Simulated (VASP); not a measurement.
# MoWS4 (an interface model) in VASP: single point with PBEsol

Aim: the single point of MoWS4 (an interface model) with PBEsol.

Everything below comes from runs of VASP 6.6.1. Logs are shortened: lines on timing, memory, paths and dates and some standing lists are left out, and cuts for length are marked.

### 1 The cell of the first run

The cell holds layers of an interface, 6 atoms: a = 3.171 Å, b = 3.171 Å, c = 24.460 Å, α = 90.00°, β = 90.00°, γ = 120.00°.

### 2 Single point, PBEsol

INCAR

```
PREC = Accurate ; ENCUT = 400
EDIFF = 1E-6 ; ISMEAR = 0
SIGMA = 0.04 ; LREAL = F
LASPH = T ; NELM = 120
ALGO = Normal ; ISIF = 2
LWAVE = F ; LCHARG = T
LDIPOL = T ; IDIPOL = 3
DIPOL = 0.5 0.5 0.500 ; GGA = PS
LELF = T ; LVHAR = T
LVACPOTAV = T ; NBANDS = 35
GGA_COMPAT = F ; NELMDL = -8
```

KPOINTS

```
regular mesh
0
Gamma
  12 12 1
```

POSCAR

```
MoWS4
1.0
    3.1712163659      0.0000000000      0.0000000000
   -1.5856081829      2.7463539337      0.0000000000
    0.0000000000      0.0000000000     24.4600000000
S Mo W
4 1 1
Direct
    0.6666666667      0.3333333333      0.3082201427
    0.6666666667      0.3333333333      0.4354843776
    0.3333333333      0.6666666667      0.5638497471
    0.3333333333      0.6666666667      0.6916294740
    0.3333333333      0.6666666667      0.3718365746
    0.6666666667      0.3333333333      0.6277531918
```

Potentials or basis: VASP PAW PBE potentials, release 64 (S, Mo_sv, W_sv).

Run with:

```console
$ cat potpaw_PBE.64/S/POTCAR potpaw_PBE.64/Mo_sv/POTCAR potpaw_PBE.64/W_sv/POTCAR > POTCAR
$ mpirun -np 1 vasp_std > vasp.out
```

OUTCAR:

```text
PREC = Accurate
   ENCUT = 400
   EDIFF = 1E-6
   ISMEAR = 0
   LREAL = F
   LASPH = T
   NELM = 120
   ISIF = 2
   GGA = PS
   NELMDL = -8

 ion  position               nearest neighbor table
   1  0.667  0.333  0.308-   5 2.40   5 2.40   5 2.40
   2  0.667  0.333  0.435-   5 2.40   5 2.40   5 2.40
   3  0.333  0.667  0.564-   6 2.41   6 2.41   6 2.41
   4  0.333  0.667  0.692-   6 2.41   6 2.41   6 2.41
   5  0.333  0.667  0.372-   1 2.40   1 2.40   1 2.40   2 2.40   2 2.40   2 2.40
   6  0.667  0.333  0.628-   4 2.41   4 2.41   4 2.41   3 2.41   3 2.41   3 2.41

  LATTYP: Found a hexagonal cell.
 ALAT       =     3.1712163659
 C/A-ratio  =     7.7131287108

  Lattice vectors:

 A1 = (   3.1712163659,   0.0000000000,   0.0000000000)
 A2 = (  -1.5856081829,   2.7463539337,   0.0000000000)
 A3 = (   0.0000000000,   0.0000000000,  24.4600000000)

Analysis of symmetry for initial positions (statically):
=====================================================================
 Subroutine PRICEL returns:
 Original cell was already a primitive cell.

 Routine SETGRP: Setting up the symmetry group for a
 hexagonal supercell.

 Subroutine GETGRP returns: Found  6 space group operations
 (whereof  6 operations were pure point group operations)
 out of a pool of 24 trial point group operations.

The static configuration has the point symmetry C_3v.

Analysis of symmetry for dynamics (positions and initial velocities):
=====================================================================
 Subroutine PRICEL returns:
 Original cell was already a primitive cell.

 Routine SETGRP: Setting up the symmetry group for a
 hexagonal supercell.

 Subroutine GETGRP returns: Found  6 space group operations
 (whereof  6 operations were pure point group operations)
 out of a pool of 24 trial point group operations.

The dynamic configuration has the point symmetry C_3v.

 Subroutine INISYM returns: Found  6 space group operations
 (whereof  6 operations are pure point group operations),
 and found     1 'primitive' translations

----------------------------------------------------------------------------------------

                                     Primitive cell

  volume of cell :     213.0291

  direct lattice vectors                    reciprocal lattice vectors
     3.171216366  0.000000000  0.000000000     0.315336415  0.182059564  0.000000000
    -1.585608183  2.746353934  0.000000000     0.000000000  0.364119128  0.000000000
     0.000000000  0.000000000 24.460000000     0.000000000  0.000000000  0.040883074

  length of vectors
     3.171216366  3.171216366 24.460000000     0.364119128  0.364119128  0.040883074

  position of ions in fractional coordinates (direct lattice)
     0.666666667  0.333333333  0.308220143
     0.666666667  0.333333333  0.435484378
     0.333333333  0.666666667  0.563849747
     0.333333333  0.666666667  0.691629474
     0.333333333  0.666666667  0.371836575
     0.666666667  0.333333333  0.627753192

  ion indices of the primitive-cell ions
   primitive index   ion index
                 1           1
                 2           2
                 3           3
                 4           4
                 5           5
                 6           6

----------------------------------------------------------------------------------------

 KPOINTS: regular mesh

Automatic generation of k-mesh.
 Grid dimensions read from file:
 generate k-points for:   12   12    1

 Generating k-lattice:

  Cartesian coordinates                     Fractional coordinates (reciprocal lattice)
     0.026278035  0.015171630  0.000000000     0.083333333  0.000000000  0.000000000
     0.000000000  0.030343261  0.000000000     0.000000000  0.083333333  0.000000000
     0.000000000  0.000000000  0.040883074     0.000000000  0.000000000  1.000000000

  Length of vectors
     0.030343261  0.030343261  0.040883074

  Shift w.r.t. Gamma in fractional coordinates (k-lattice)
     0.000000000  0.000000000  0.000000000

 Subroutine IBZKPT returns following result:
 ===========================================

 Found     19 irreducible k-points:

 Following reciprocal coordinates:
            Coordinates               Weight
  0.000000  0.000000  0.000000      1.000000
  0.083333  0.000000  0.000000      6.000000
  0.166667  0.000000  0.000000      6.000000
  0.250000  0.000000  0.000000      6.000000
  0.333333  0.000000  0.000000      6.000000
  0.416667  0.000000  0.000000      6.000000
[... 11 lines left out ...]
  0.333333  0.250000  0.000000     12.000000
  0.333333  0.333333  0.000000      2.000000
   k-points           NKPTS =     19   k-points in BZ     NKDIM =     19   number of bands    NBANDS=     35
   number of dos      NEDOS =    301   number of ions     NIONS =      6
   total plane-waves  NPLWV =  92160
   dimension x,y,z NGX =    24 NGY =   24 NGZ =  160
   dimension x,y,z NGXF=    48 NGYF=   48 NGZF=  320
   ions per type =               4   1   1
   NGX,Y,Z   is equivalent  to a cutoff of  12.58, 12.58, 10.87 a.u.
   NGXF,Y,Z  is equivalent  to a cutoff of  25.16, 25.16, 21.75 a.u.
 SYSTEM =  unknown system
   PREC   = accura    normal or accurate (medium, high low for compatibility)
   ISTART =      0    job   : 0-new  1-cont  2-samecut
   ICHARG =      2    charge: 1-file 2-atom 10-const
   ISPIN  =      1    spin polarized calculation?
   LNONCOLLINEAR =      F non collinear calculations
   LSORBIT =      F    spin-orbit coupling
   LASPH  =      T    aspherical Exc in radial PAW
   ENCUT  =  400.0 eV  29.40 Ry    5.42 a.u.   5.17  5.17 39.89*2*pi/ulx,y,z
   NELM   =    120;   NELMIN=  2; NELMDL= -8     # of ELM steps
   EDIFF  = 0.1E-05   stopping-criterion for ELM
   LREAL  =      F    real-space projection
   EDIFFG = 0.1E-04   stopping-criterion for IOM
   NSW    =      0    number of steps for IOM
   IBRION =     -1    ionic relax: 0-MD 1-quasi-New 2-CG
   NFREE  =      0    steps in history (QN), initial steepest desc. (CG)
   ISIF   =      2    stress and relaxation
   ISYM   =      2    0-nonsym 1-usesym 2-fastsym
   POTIM  = 0.5000    time-step for ionic-motion
   TEBEG  =    0.0;   TEEND  =   0.0 temperature during run
   PSTRESS=    0.0 pullay stress
   NELECT =      52.0000    total number of electrons
   NUPDOWN=      -1.0000    fix difference up-down
   EMIN   =  10.00;   EMAX   =-10.00  energy-range for DOS
   EFERMI =   0.00;   METHOD = LEGACY
   ISMEAR =     0;   SIGMA  =   0.04  broadening in eV -4-tet -1-fermi 0-gaus
   EFERMI_NEDOS =   21; number of points for ismear=-14 and -15
   IALGO  =     38    algorithm
   IMIX   =      4    mixing-type and parameters
     AMIX     =   0.40;   BMIX     =  1.00
     AMIX_MAG =   1.60;   BMIX_MAG =  1.00
  volume/ion in A,a.u.               =      35.50       239.60
  Fermi-wavevector in a.u.,A,eV,Ry     =   1.023127  1.933430 14.242435  1.046789
  Thomas-Fermi vector in A             =   2.156844
   LORBIT       =      0    0 simple, 1 ext, 2 COOP (PROOUT), +10 PAW based schemes
   GGA     = PS    functional components
   LHFCALC =     F    Hartree Fock is set to
   AEXX    =    0.0000 exact exchange contribution
   IVDW    =     0    specifies the selected vdW correction
   LEPSILON=     F    determine dielectric tensor
   LRPA    =     F    only Hartree local field effects (RPA)
 non-spin polarized calculation
 Gauss-broadening in eV      SIGMA  =   0.04
  energy-cutoff  :      400.00
  volume of cell :      213.03
 maximum number of plane-waves:      3893
 NGX is ok and might be reduce to    24
   NGX = 11   NGY = 11   NGZ = 79

 dipolmoment           0.000000      0.000000      0.000000 electrons x Angstroem

 number of electron      51.9999997 magnetization

 dipolmoment           0.000000      0.000000     -0.001532 electrons x Angstroem

 Free energy of the ion-electron system (eV)
  ---------------------------------------------------
  ext. energy  EPLUGINS =         0.00000000
  ---------------------------------------------------
  free energy    TOTEN  =       -48.68303936 eV

  energy without entropy =      -48.68303936  energy(sigma->0) =      -48.68303936

 E-fermi :   1.2069     XC(G=0):  -5.9490

 val. band max:        0.8830873533   @ k =   0.0000   0.0000   0.0000
 cond. band min:       2.0632113706   @ k =   0.3333   0.3333   0.0000
 fundamental gap:      1.1801240172
 Fermi energy:         1.2069344225

 k-point     1 :       0.0000    0.0000    0.0000
  band No.  band energies     occupation
      1     -73.3803      2.00000
      2     -60.3654      2.00000
      3     -37.6353      2.00000
      4     -37.4694      2.00000
      5     -37.4694      2.00000
      6     -34.5564      2.00000
[... 27 lines left out ...]
     34       3.6775      0.00000
     35       5.7098      0.00000

 k-point     2 :       0.0833    0.0000    0.0000
  band No.  band energies     occupation
      1     -73.3790      2.00000
      2     -60.3627      2.00000
      3     -37.6309      2.00000
      4     -37.4934      2.00000
      5     -37.4750      2.00000
      6     -34.5511      2.00000
[... 27 lines left out ...]
     34       3.7036      0.00000
     35       5.9979      0.00000

 k-point     3 :       0.1667    0.0000    0.0000
  band No.  band energies     occupation
      1     -73.3758      2.00000
      2     -60.3554      2.00000
      3     -37.6191      2.00000
      4     -37.5584      2.00000
      5     -37.4901      2.00000
      6     -34.5367      2.00000
[... 27 lines left out ...]
     34       4.2074      0.00000
     35       6.4483      0.00000
[... 533 lines left out ...]
 k-point    18 :       0.3333    0.2500    0.0000
  band No.  band energies     occupation
      1     -73.3608      2.00000
      2     -60.3218      2.00000
      3     -37.7577      2.00000
      4     -37.6530      2.00000
      5     -37.5646      2.00000
      6     -34.6548      2.00000
[... 27 lines left out ...]
     34       5.9420      0.00000
     35       6.9835      0.00000

 k-point    19 :       0.3333    0.3333    0.0000
  band No.  band energies     occupation
      1     -73.3602      2.00000
      2     -60.3204      2.00000
      3     -37.7302      2.00000
      4     -37.6951      2.00000
      5     -37.5624      2.00000
      6     -34.6256      2.00000
[... 27 lines left out ...]
     34       6.1510      0.00000
     35       7.2501      0.00000

------------------------ aborting loop because EDIFF is reached ----------------------------------------

  FORCE on cell =-STRESS in cart. coord.  units (eV):
  Direction    XX          YY          ZZ          XY          YZ          ZX
  --------------------------------------------------------------------------------------
  -------------------------------------------------------------------------------------
  Total       -1.9787484     -1.9787484     -0.7886104     -0.0000000      0.0000000      0.0000000
  in kB      -14.8820352    -14.8820352     -5.9310867     -0.0000000      0.0000000      0.0000000
  external PRESSURE =     -11.8983857 kB  Pullay stress =       0.0000000 kB

 VOLUME and BASIS-vectors are now :
 -----------------------------------------------------------------------------
  energy-cutoff  :      400.00
  volume of cell :      213.03
      direct lattice vectors                 reciprocal lattice vectors
     3.171216366  0.000000000  0.000000000     0.315336415  0.182059564  0.000000000
    -1.585608183  2.746353934  0.000000000     0.000000000  0.364119128  0.000000000
     0.000000000  0.000000000 24.460000000     0.000000000  0.000000000  0.040883074

 POSITION                                       TOTAL-FORCE (eV/Angst)
 -----------------------------------------------------------------------------------
      1.58561      0.91545      7.53906         0.000000     -0.000000      0.154923
      1.58561      0.91545     10.65195         0.000000     -0.000000     -0.150965
     -0.00000      1.83090     13.79176         0.000000      0.000000      0.072909
     -0.00000      1.83090     16.91726        -0.000000     -0.000000     -0.076988
     -0.00000      1.83090      9.09512         0.000000     -0.000000     -0.013439
      1.58561      0.91545     15.35484        -0.000000      0.000000      0.013559
 -----------------------------------------------------------------------------------
    total drift:                                0.000000     -0.000000     -0.000155

  FREE ENERGIE OF THE ION-ELECTRON SYSTEM (eV)
  ---------------------------------------------------
  free  energy   TOTEN  =       -48.6830393577 eV

  energy  without entropy=      -48.6830393577  energy(sigma->0) =      -48.68303936

 vacuum level on the upper side and lower side of the slab         6.294         6.326
```

Run time: 5.7 min. Hardware: 1 thread of Intel Xeon 8259CL, shared host; peak memory 0.34 GiB.

Results:

```yaml
Free_energy: -48.6830 eV
Largest_force: 0.155 eV/Å
Band_gap_on_the_k_mesh: 1.18 eV (least direct gap 1.51 eV)
```

Forces on the atoms (eV/Å):
```
S    0.000  0.000  0.155
S    0.000  0.000 -0.151
S    0.000  0.000  0.073
S    0.000  0.000 -0.077
Mo   0.000  0.000 -0.013
W    0.000  0.000  0.014
```

Levels at points of the mesh, in eV from the valence-band top:
| k point | band 22 | band 23 | band 24 | band 25 | band 26 | band 27 | band 28 | band 29 | band 30 | band 31 |
| --- | --- | --- | --- | --- | --- | --- | --- | --- | --- | --- |
| (0.00, 0.00, 0.00) | -1.94 | -1.94 | -1.87 | -0.64 | 0.00 | 2.29 | 2.29 | 2.55 | 2.55 | 2.61 |
| (0.50, 0.00, 0.00) | -2.38 | -1.59 | -1.46 | -1.28 | -1.16 | 1.78 | 2.29 | 2.57 | 3.03 | 3.31 |

Caveat: the PAW data sets were made with another functional, which shifts forces and pressure a little; spin-orbit coupling is left out, which moves the levels of the heavy elements.
